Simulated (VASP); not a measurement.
In: relaxation of cell and atoms with r2SCAN

The system is In.

```xyz
1
Lattice="-1.6255 1.6255 2.4737 1.6255 -1.6255 2.4737 1.6255 1.6255 -2.4737" Properties=species:S:1:pos:R:3 pbc="T T T"
In    0.0000    0.0000    0.0000
```

| Property | Result |
| --- | --- |
| Program | VASP 6.6.1 |
| Task | relaxation of cell and atoms |
| Functional | r2SCAN |
| Potentials or basis | VASP PAW PBE potentials, release 64 (In_d) |
| Cutoff | 550 eV |
| k mesh | 18 × 18 × 18 |
| Occupations | gaussian, width 0.1 eV |
| Spin | no spin polarisation |
| Dipole correction | no |
| Second try | timeout |
| Further INCAR settings | ALGO = Normal; EDIFF = 1e-07; IBRION = 2; EDIFFG = -0.005; NSW = 100; ISIF = 3 |

```
Relaxed volume                        : 26.22 Å³/atom
Relaxed cell                          : a = 3.402 Å, b = 3.402 Å, c = 3.402 Å, α = 123.49°, β = 123.49°, γ = 84.06°
Space group after relaxing (to 0.1 Å) : I4/mmm (No. 139)
Energy gained by relaxing             : 1.6 meV/atom
Ionic steps                           : 11
Pressure after relaxing               : 0.0 GPa
Band gap on the k mesh                : zero (an odd number of electrons rules out a gap without spin polarisation)
```

Step by step:
```
step  energy change (eV)  largest force (eV/Å)  pressure (GPa)  volume (Å³)
   1              0.0000                0.0000            0.18        26.14
   2             -0.0003                0.0000           -0.02        26.26
   3             -0.0006                0.0000           -0.47        26.52
   4             -0.0006                0.0000           -0.38        26.46
   5             -0.0008                0.0000           -0.39        26.46
   6             -0.0011                0.0000           -0.42        26.47
   7             -0.0011                0.0000           -0.37        26.47
   8             -0.0013                0.0000           -0.40        26.47
   9             -0.0015                0.0000           -0.24        26.37
  10             -0.0016                0.0000           -0.03        26.24
  11             -0.0016                0.0000            0.00        26.22
```

Final structure:
```
In
1.0
    -1.61059    1.61059    2.52714
     1.61059   -1.61059    2.52714
     1.61059    1.61059   -2.52714
In
1
Direct
  0.00000 0.00000 0.00000
```

Levels at points of the mesh, in eV from the Fermi level:
```tsv
k point	band 3	band 4	band 5	band 6	band 7	band 8	band 9	band 10
(0.00, 0.00, 0.00)	-15.18	-15.15	-14.98	-10.03	11.13	11.13	11.39	12.24
(0.50, 0.00, 0.00)	-15.17	-14.92	-14.87	-4.45	-3.57	7.50	10.02	12.07
(0.50, 0.50, 0.00)	-14.92	-14.92	-14.78	-2.06	-1.37	3.44	4.19	7.43
(0.50, 0.50, 0.50)	-14.89	-14.87	-14.87	-3.34	-3.06	5.29	5.29	8.68
```

Wall time 27 min on 8 MPI ranks on Intel(R) Xeon(R) Platinum 8259CL CPU @ 2.50GHz (Skylake/Cascade Lake), on a shared host, peak memory 0.32 GiB a rank.

Caveat: the PAW data sets were made with another functional, which shifts forces and pressure a little; spin-orbit coupling is left out, which moves the levels of the heavy elements.
